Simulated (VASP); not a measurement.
# AlGaN2 (P-4m2) in VASP: further runs

AlGaN2 is run at these levels: LDA; tasks: single point.

Program: VASP 6.6.1. These are calculated values, not measurements. Logs are shortened: lines on timing, memory, paths and dates and some standing lists are left out, and cuts for length are marked.

### Step 1. The cell of the first run

Symmetry: P-4m2, No. 115, tetragonal system. The conventional cell has a = 3.115 Å, b = 3.115 Å, c = 4.165 Å, α = 90.00°, β = 90.00°, γ = 90.00°. Al (site symmetry -4m2) has 4 N at 1.85 Å within 2.5 Å. Ga (site symmetry -4m2) has 4 N at 1.90 Å within 2.5 Å. Within 2.5 Å of N (site symmetry 2mm) lie 2 Al at 1.85 Å and 2 Ga at 1.90 Å.

### Step 2. Single point, LDA (strain +0.000 along x and y, -0.050 along z)

File INCAR:

```
PREC     = Accurate       # precision mode
ENCUT    = 1330           # plane-wave cutoff, eV
EDIFF    = 1E-6           # SCF threshold, eV
ISMEAR   = 0              # smearing method
SIGMA    = 0.05           # smearing width, eV
LREAL    = F              # projectors in reciprocal space
LASPH    = T              # aspherical terms in the spheres
NELM     = 120            # most SCF steps
ALGO     = Normal         # electronic algorithm
ISIF     = 2              # what is computed and relaxed
LWAVE    = F              # write WAVECAR
LCHARG   = T              # write CHGCAR
GGA      = CA             # functional
LELF     = T              # ELF
LVHAR    = T            
NBANDS   = 21             # bands
GGA_COMPAT= F
```

File KPOINTS:

```
regular mesh
0
Gamma
  8 8 6
```

File POSCAR:

```
AlGaN2
1.0
    3.1152864692      0.0000000000      0.0000000000
    0.0000000000      3.1152864692      0.0000000000
    0.0000000000      0.0000000000      4.1651136599
Al Ga N
1 1 2
Direct
    0.5000000000      0.5000000000      0.5000000000
    0.0000000000      0.0000000000      0.0000000000
    0.5000000000      0.0000000000      0.7400513246
    0.0000000000      0.5000000000      0.2599486754
```

Potentials or basis: VASP PAW LDA potentials, release 64 (Al, Ga_d, N_h).

Launch:

```bash
$ cat potpaw_LDA.64/Al/POTCAR potpaw_LDA.64/Ga_d/POTCAR potpaw_LDA.64/N_h/POTCAR > POTCAR
$ mpirun -np 1 vasp_std > vasp.out
```

OUTCAR:

```text
PREC = Accurate
   ENCUT = 1330
   EDIFF = 1E-6
   ISMEAR = 0
   LREAL = F
   LASPH = T
   NELM = 120
   ISIF = 2
   GGA = CA

 ion  position               nearest neighbor table
   1  0.500  0.500  0.500-   3 1.85   4 1.85   3 1.85   4 1.85   2 3.03   2 3.03   2 3.03   2 3.03
                             2 3.03   2 3.03   2 3.03   2 3.03
   2  0.000  0.000  0.000-   3 1.90   4 1.90   4 1.90   3 1.90   1 3.03   1 3.03   1 3.03   1 3.03
                             1 3.03   1 3.03   1 3.03   1 3.03
   3  0.500  0.000  0.740-   1 1.85   1 1.85   2 1.90   2 1.90
   4  0.000  0.500  0.260-   1 1.85   1 1.85   2 1.90   2 1.90

  LATTYP: Found a simple tetragonal cell.
 ALAT       =     3.1152864692
 C/A-ratio  =     1.3369921839

  Lattice vectors:

 A1 = (   3.1152864692,   0.0000000000,   0.0000000000)
 A2 = (   0.0000000000,   3.1152864692,   0.0000000000)
 A3 = (   0.0000000000,   0.0000000000,   4.1651136599)

Analysis of symmetry for initial positions (statically):
=====================================================================
 Subroutine PRICEL returns:
 Original cell was already a primitive cell.

 Routine SETGRP: Setting up the symmetry group for a
 simple tetragonal supercell.

 Subroutine GETGRP returns: Found  8 space group operations
 (whereof  8 operations were pure point group operations)
 out of a pool of 16 trial point group operations.

The static configuration has the point symmetry D_2d.

Analysis of symmetry for dynamics (positions and initial velocities):
=====================================================================
 Subroutine PRICEL returns:
 Original cell was already a primitive cell.

 Routine SETGRP: Setting up the symmetry group for a
 simple tetragonal supercell.

 Subroutine GETGRP returns: Found  8 space group operations
 (whereof  8 operations were pure point group operations)
 out of a pool of 16 trial point group operations.

The dynamic configuration has the point symmetry D_2d.

 Subroutine INISYM returns: Found  8 space group operations
 (whereof  8 operations are pure point group operations),
 and found     1 'primitive' translations

----------------------------------------------------------------------------------------

                                     Primitive cell

  volume of cell :      40.4225

  direct lattice vectors                    reciprocal lattice vectors
     3.115286469  0.000000000  0.000000000     0.320997767  0.000000000  0.000000000
     0.000000000  3.115286469  0.000000000     0.000000000  0.320997767  0.000000000
     0.000000000  0.000000000  4.165113660     0.000000000  0.000000000  0.240089487

  length of vectors
     3.115286469  3.115286469  4.165113660     0.320997767  0.320997767  0.240089487

  position of ions in fractional coordinates (direct lattice)
     0.500000000  0.500000000  0.500000000
     0.000000000  0.000000000  0.000000000
     0.500000000  0.000000000  0.740051325
     0.000000000  0.500000000  0.259948675

  ion indices of the primitive-cell ions
   primitive index   ion index
                 1           1
                 2           2
                 3           3
                 4           4

----------------------------------------------------------------------------------------

 KPOINTS: regular mesh

Automatic generation of k-mesh.
 Grid dimensions read from file:
 generate k-points for:    8    8    6

 Generating k-lattice:

  Cartesian coordinates                     Fractional coordinates (reciprocal lattice)
     0.040124721  0.000000000  0.000000000     0.125000000  0.000000000  0.000000000
     0.000000000  0.040124721  0.000000000     0.000000000  0.125000000  0.000000000
     0.000000000  0.000000000  0.040014914     0.000000000  0.000000000  0.166666667

  Length of vectors
     0.040124721  0.040124721  0.040014914

  Shift w.r.t. Gamma in fractional coordinates (k-lattice)
     0.000000000  0.000000000  0.000000000

 Subroutine IBZKPT returns following result:
 ===========================================

 Found     60 irreducible k-points:

 Following reciprocal coordinates:
            Coordinates               Weight
  0.000000  0.000000  0.000000      1.000000
  0.125000  0.000000  0.000000      4.000000
  0.250000  0.000000  0.000000      4.000000
  0.375000  0.000000  0.000000      4.000000
  0.500000  0.000000  0.000000      2.000000
  0.125000  0.125000  0.000000      4.000000
[... 16 lines left out ...]
  0.375000  0.125000  0.166667     16.000000
  0.500000  0.125000  0.166667      8.000000
 [... further k-points ...]
   k-points           NKPTS =     60   k-points in BZ     NKDIM =     60   number of bands    NBANDS=     21
   number of dos      NEDOS =    301   number of ions     NIONS =      4
   total plane-waves  NPLWV =  80000
   dimension x,y,z NGX =    40 NGY =   40 NGZ =   50
   dimension x,y,z NGXF=    80 NGYF=   80 NGZF=  100
   ions per type =               1   1   2
   NGX,Y,Z   is equivalent  to a cutoff of  21.35, 21.35, 19.96 a.u.
   NGXF,Y,Z  is equivalent  to a cutoff of  42.69, 42.69, 39.91 a.u.
 SYSTEM =  unknown system
   PREC   = accura    normal or accurate (medium, high low for compatibility)
   ISTART =      0    job   : 0-new  1-cont  2-samecut
   ICHARG =      2    charge: 1-file 2-atom 10-const
   ISPIN  =      1    spin polarized calculation?
   LNONCOLLINEAR =      F non collinear calculations
   LSORBIT =      F    spin-orbit coupling
   LASPH  =      T    aspherical Exc in radial PAW
   ENCUT  = 1330.0 eV  97.75 Ry    9.89 a.u.   9.26  9.26 12.39*2*pi/ulx,y,z
   NELM   =    120;   NELMIN=  2; NELMDL= -5     # of ELM steps
   EDIFF  = 0.1E-05   stopping-criterion for ELM
   LREAL  =      F    real-space projection
   EDIFFG = 0.1E-04   stopping-criterion for IOM
   NSW    =      0    number of steps for IOM
   IBRION =     -1    ionic relax: 0-MD 1-quasi-New 2-CG
   NFREE  =      0    steps in history (QN), initial steepest desc. (CG)
   ISIF   =      2    stress and relaxation
   ISYM   =      2    0-nonsym 1-usesym 2-fastsym
   POTIM  = 0.5000    time-step for ionic-motion
   TEBEG  =    0.0;   TEEND  =   0.0 temperature during run
   PSTRESS=    0.0 pullay stress
   NELECT =      26.0000    total number of electrons
   NUPDOWN=      -1.0000    fix difference up-down
   EMIN   =  10.00;   EMAX   =-10.00  energy-range for DOS
   EFERMI =   0.00;   METHOD = LEGACY
   ISMEAR =     0;   SIGMA  =   0.05  broadening in eV -4-tet -1-fermi 0-gaus
   EFERMI_NEDOS =   21; number of points for ismear=-14 and -15
   IALGO  =     38    algorithm
   IMIX   =      4    mixing-type and parameters
     AMIX     =   0.40;   BMIX     =  1.00
     AMIX_MAG =   1.60;   BMIX_MAG =  1.00
  volume/ion in A,a.u.               =      10.11        68.20
  Fermi-wavevector in a.u.,A,eV,Ry     =   1.413161  2.670487 27.171164  1.997024
  Thomas-Fermi vector in A             =   2.534835
   LORBIT       =      0    0 simple, 1 ext, 2 COOP (PROOUT), +10 PAW based schemes
   GGA     = CA    functional components
   LHFCALC =     F    Hartree Fock is set to
   AEXX    =    0.0000 exact exchange contribution
   IVDW    =     0    specifies the selected vdW correction
   LEPSILON=     F    determine dielectric tensor
   LRPA    =     F    only Hartree local field effects (RPA)
 non-spin polarized calculation
 Gauss-broadening in eV      SIGMA  =   0.05
  energy-cutoff  :     1330.00
  volume of cell :       40.42
 maximum number of plane-waves:      4509
 NGX is ok and might be reduce to    40

 number of electron      26.0000000 magnetization

 Free energy of the ion-electron system (eV)
  ---------------------------------------------------
  ext. energy  EPLUGINS =         0.00000000
  ---------------------------------------------------
  free energy    TOTEN  =       -30.21136696 eV

  energy without entropy =      -30.21136696  energy(sigma->0) =      -30.21136696

 E-fermi :   6.8078     XC(G=0): -12.1197

 val. band max:        6.5057162292   @ k =   0.0000   0.0000   0.0000
 cond. band min:       9.9299989571   @ k =   0.0000   0.0000   0.0000
 fundamental gap:      3.4242827279
 Fermi energy:         6.8077646318

 k-point     1 :       0.0000    0.0000    0.0000
  band No.  band energies     occupation
      1      -9.3816      2.00000
      2      -7.6986      2.00000
      3      -6.5515      2.00000
      4      -6.5515      2.00000
      5      -6.4990      2.00000
      6      -6.2740      2.00000
[... 13 lines left out ...]
     20      20.5233      0.00000
     21      21.8381      0.00000

 k-point     2 :       0.1250    0.0000    0.0000
  band No.  band energies     occupation
      1      -9.2352      2.00000
      2      -7.6979      2.00000
      3      -6.5590      2.00000
      4      -6.5484      2.00000
      5      -6.4744      2.00000
      6      -6.2877      2.00000
[... 13 lines left out ...]
     20      20.3004      0.00000
     21      21.3087      0.00000

 k-point     3 :       0.2500    0.0000    0.0000
  band No.  band energies     occupation
      1      -8.8387      2.00000
      2      -7.7130      2.00000
      3      -6.5408      2.00000
      4      -6.5390      2.00000
      5      -6.3956      2.00000
      6      -6.3206      2.00000
[... 13 lines left out ...]
     20      19.6870      0.00000
     21      20.1960      0.00000
[... 457 lines left out ...]
 k-point    23 :       0.3750    0.1250    0.1667
  band No.  band energies     occupation
      1      -8.2037      2.00000
      2      -7.7604      2.00000
      3      -6.5411      2.00000
      4      -6.4300      2.00000
      5      -6.3809      2.00000
      6      -6.0807      2.00000
[... 13 lines left out ...]
     20      19.1934      0.00000
     21      19.4091      0.00000

 k-point    24 :       0.5000    0.1250    0.1667
  band No.  band energies     occupation
      1      -7.9640      2.00000
      2      -7.8444      2.00000
      3      -6.5341      2.00000
      4      -6.4120      2.00000
      5      -6.3950      2.00000
      6      -5.6814      2.00000
[... 13 lines left out ...]
     20      19.0061      0.00000
     21      19.1968      0.00000

 [... further k-points ...]

------------------------ aborting loop because EDIFF is reached ----------------------------------------

  FORCE on cell =-STRESS in cart. coord.  units (eV):
  Direction    XX          YY          ZZ          XY          YZ          ZX
  --------------------------------------------------------------------------------------
  -------------------------------------------------------------------------------------
  Total        2.6749627      2.6749627      4.0050890      0.0000000      0.0000000      0.0000000
  in kB      106.0243153    106.0243153    158.7449504      0.0000000      0.0000000      0.0000000
  external PRESSURE =     123.5978603 kB  Pullay stress =       0.0000000 kB

 VOLUME and BASIS-vectors are now :
 -----------------------------------------------------------------------------
  energy-cutoff  :     1330.00
  volume of cell :       40.42
      direct lattice vectors                 reciprocal lattice vectors
     3.115286469  0.000000000  0.000000000     0.320997767  0.000000000  0.000000000
     0.000000000  3.115286469  0.000000000     0.000000000  0.320997767  0.000000000
     0.000000000  0.000000000  4.165113660     0.000000000  0.000000000  0.240089487

 POSITION                                       TOTAL-FORCE (eV/Angst)
 -----------------------------------------------------------------------------------
      1.55764      1.55764      2.08256         0.000000      0.000000      0.000000
      0.00000      0.00000      0.00000         0.000000      0.000000      0.000000
      1.55764      0.00000      3.08240         0.000000     -0.000000     -0.151415
      0.00000      1.55764      1.08272         0.000000     -0.000000      0.151415
 -----------------------------------------------------------------------------------
    total drift:                               -0.000000      0.000000     -0.000000

  FREE ENERGIE OF THE ION-ELECTRON SYSTEM (eV)
  ---------------------------------------------------
  free  energy   TOTEN  =       -30.2113669558 eV

  energy  without entropy=      -30.2113669558  energy(sigma->0) =      -30.21136696
```

Run time: 2.4 min. Hardware: 1 thread of Intel Xeon Platinum 8259CL at 2.50GHz (Skylake/Cascade Lake), shared host; peak memory 0.37 GiB.

What came out:

* Free energy: -30.2114 eV
* Pressure: 12.4 GPa
* Largest force: 0.151 eV/Å
* Band gap on the k mesh: 3.42 eV

Forces on the atoms (eV/Å):
```
Al   0.000  0.000  0.000
Ga   0.000  0.000  0.000
N    0.000  0.000 -0.151
N    0.000  0.000  0.151
```

Stress tensor (GPa, compression positive):
```
10.60  0.00  0.00
 0.00 10.60  0.00
 0.00  0.00 15.87
```

Caveat: the cell differs from its parent crystal (strain +0.000 along x and y, -0.050 along z); the stress differs along the axes, from 11 to 16 GPa.

### Step 3. Single point, LDA (strain -0.025 along x and y, +0.000 along z)

File INCAR:

```
PREC = Accurate
ENCUT = 1330
EDIFF = 1E-6
ISMEAR = 0
SIGMA = 0.05
LREAL = False
LASPH = True
NELM = 120
ALGO = Normal
ISIF = 2
LWAVE = False
LCHARG = False
GGA = CA
NBANDS = 21
GGA_COMPAT = False
```

File KPOINTS:

```
Automatic mesh
0
Gamma
  8 8 6
```

File POSCAR:

```
AlGaN2
1.0
    3.0374043075      0.0000000000      0.0000000000
    0.0000000000      3.0374043075      0.0000000000
    0.0000000000      0.0000000000      4.3843301683
Al Ga N
1 1 2
Direct
    0.5000000000      0.5000000000      0.5000000000
    0.0000000000      0.0000000000      0.0000000000
    0.5000000000      0.0000000000      0.7400513246
    0.0000000000      0.5000000000      0.2599486754
```

Potentials or basis: VASP PAW LDA potentials, release 64 (Al, Ga_d, N_h).

Launch:

```bash
$ cat potpaw_LDA.64/Al/POTCAR potpaw_LDA.64/Ga_d/POTCAR potpaw_LDA.64/N_h/POTCAR > POTCAR
$ mpirun -np 1 vasp_std > vasp.out
```

Run time: 1.7 min. Hardware: 1 thread of Intel Xeon Platinum 8488C (Sapphire Rapids), shared host; peak memory 0.36 GiB.

It converged, with:

```
Free energy            : -30.2292 eV
Pressure               : 12.6 GPa
Largest force          : 0.004 eV/Å
Band gap on the k mesh : 3.17 eV (least direct gap 3.41 eV)
```

Forces on the atoms (eV/Å):
```
Al   0.000  0.000  0.000
Ga   0.000  0.000  0.000
N    0.000  0.000 -0.004
N    0.000  0.000  0.004
```

Stress tensor (GPa, compression positive):
```
13.73  0.00  0.00
 0.00 13.73  0.00
 0.00  0.00 10.22
```

Levels at points of the mesh, in eV from the valence-band top:
| k point | band 9 | band 10 | band 11 | band 12 | band 13 | band 14 | band 15 | band 16 | band 17 | band 18 |
| --- | --- | --- | --- | --- | --- | --- | --- | --- | --- | --- |
| (0.00, 0.00, 0.00) | -2.43 | -2.43 | -0.37 | 0.00 | 0.00 | 3.41 | 3.60 | 8.11 | 11.64 | 11.64 |
| (0.50, 0.00, 0.00) | -4.75 | -3.33 | -3.23 | -0.98 | -0.68 | 7.37 | 7.69 | 8.45 | 8.96 | 10.32 |
| (0.50, 0.50, 0.00) | -5.16 | -2.62 | -2.57 | -2.57 | -2.54 | 3.17 | 3.17 | 6.44 | 8.86 | 13.10 |
| (0.00, 0.00, 0.50) | -2.71 | -1.66 | -1.66 | -1.01 | -1.01 | 5.48 | 5.56 | 8.47 | 9.72 | 11.23 |
| (0.50, 0.00, 0.50) | -6.69 | -1.07 | -0.96 | -0.81 | -0.55 | 5.67 | 7.02 | 9.45 | 9.81 | 10.42 |
| (0.50, 0.50, 0.50) | -4.56 | -4.40 | -3.57 | -3.57 | -3.54 | 6.08 | 6.08 | 9.52 | 11.15 | 11.19 |

Caveat: the cell differs from its parent crystal (strain -0.025 along x and y, +0.000 along z); the cell stands under pressure.

### Step 4. Single point, LDA (strain -0.050 along x and y, +0.025 along z)

File INCAR:

```
  ALGO = Normal
  EDIFF = 1E-6
  ENCUT = 1330
  GGA = CA
  GGA_COMPAT = False
  ISIF = 2
  ISMEAR = 0
  LASPH = True
  LCHARG = False
  LREAL = False
  LWAVE = False
  NBANDS = 21
  NELM = 120
  PREC = Accurate
  SIGMA = 0.05
```

File KPOINTS:

```
k-points
0
Gamma
  8 8 6
```

File POSCAR:

```
AlGaN2
1.0
    2.9595221457      0.0000000000      0.0000000000
    0.0000000000      2.9595221457      0.0000000000
    0.0000000000      0.0000000000      4.4939384225
Al Ga N
1 1 2
Direct
    0.5000000000      0.5000000000      0.5000000000
    0.0000000000      0.0000000000      0.0000000000
    0.5000000000      0.0000000000      0.7400513246
    0.0000000000      0.5000000000      0.2599486754
```

Launch:

```bash
$ cat potpaw_LDA.64/Al/POTCAR potpaw_LDA.64/Ga_d/POTCAR potpaw_LDA.64/N_h/POTCAR > POTCAR
$ mpirun -np 1 vasp_std > vasp.out
```

Run time: 2.1 min. Hardware: 1 thread of Intel Xeon Platinum 8375C at 2.90GHz (Ice Lake), shared host; peak memory 0.35 GiB.

Results (log left out):

| Item | Value |
| --- | --- |
| Free energy | -30.0571 eV |
| Pressure | 19.6 GPa |
| Largest force | 0.080 eV/Å |
| Band gap on the k mesh | 3.00 eV (least direct gap 3.51 eV) |

Forces in eV/Å, atoms in the order of the input:
```
Al   0.000  0.000  0.000
Ga   0.000  0.000  0.000
N    0.000  0.000  0.080
N    0.000  0.000 -0.080
```

Stress tensor (GPa, compression positive):
```
23.45  0.00  0.00
 0.00 23.45  0.00
 0.00  0.00 11.78
```

Levels at points of the mesh, in eV from the valence-band top:
```csv
k point,band 11,band 12,band 13,band 14,band 15,band 16
"(0.00, 0.00, 0.00)",-0.65,0.00,0.00,3.51,3.79,8.74
"(0.50, 0.00, 0.00)",-3.64,-0.86,-0.53,7.46,7.84,9.01
"(0.50, 0.50, 0.00)",-2.86,-2.86,-2.82,3.00,3.00,6.16
"(0.00, 0.00, 0.50)",-1.59,-0.91,-0.91,5.47,5.54,8.49
"(0.50, 0.00, 0.50)",-1.20,-0.85,-0.42,5.59,6.89,9.57
"(0.50, 0.50, 0.50)",-3.74,-3.74,-3.69,5.74,5.74,9.57
```

Caveat: the cell differs from its parent crystal (strain -0.050 along x and y, +0.025 along z); the stress differs along the axes, from 12 to 23 GPa.

### Step 5. Summary

| cell | gap on the mesh (eV) | pressure (GPa) | largest force (eV/Å) |
| --- | --- | --- | --- |
| a = 3.115, b = 3.115, c = 4.165 Å, 4 atoms | 3.42 | 12.4 | 0.15 |
| a = 3.037, b = 3.037, c = 4.384 Å, 4 atoms | 3.17 | 12.6 | - |
| a = 2.960, b = 2.960, c = 4.494 Å, 4 atoms | 3.00 | 19.6 | 0.08 |

Alike in all rows: task single point; level LDA; potentials or basis VASP PAW LDA potentials, release 64 (Al, Ga_d, N_h); no spin polarisation; k mesh 8 × 8 × 6; cutoff (eV) 1330; smearing gaussian 0.05 eV.

Caveats: the stress differs along the axes, from 11 to 16 GPa (at least some runs); the cell stands under pressure (at least some runs); the stress differs along the axes, from 12 to 23 GPa (at least some runs).

Total energies depend on the potentials used, so only differences within one code and one set of settings carry meaning.
